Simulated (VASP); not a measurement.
A run of VASP 6.6.1:

INCAR

```
SYSTEM = Hf
PREC = Accurate
ENCUT = 520
EDIFF = 1E-6
ISMEAR = -1
SIGMA = 0.08
LREAL = .FALSE.
LASPH = .TRUE.
NELM = 100
ALGO = Normal
ISIF = 2
LWAVE = .FALSE.
LCHARG = .FALSE.
GGA = PE
NBANDS = 11
```

KPOINTS

```
regular mesh
0
G
  16 16 16
  0 0 0
```

Contents of POSCAR:

```
Hf
1.0
   -1.8083841133      1.8083841133      1.8083841133
    1.8083841133     -1.8083841133      1.8083841133
    1.8083841133      1.8083841133     -1.8083841133
Hf
1
Direct
    0.0000000000      0.0000000000      0.0000000000
```

Potentials or basis: VASP PAW PBE potentials, release 64 (Hf_pv).

The run is started by

```bash
$ cat potpaw_PBE.64/Hf_pv/POTCAR > POTCAR
$ mpirun -np 1 vasp_std > vasp.out
```

Hardware: 1 thread of Intel Xeon 6975P-C, on a shared host.

Task: How long does it take, and how much memory?

Result: It took 15 s on 1 thread of Intel Xeon 6975P-C, with other jobs on the host, peak memory 0.16 GiB. Counts: scf iterations 11, k points 145.
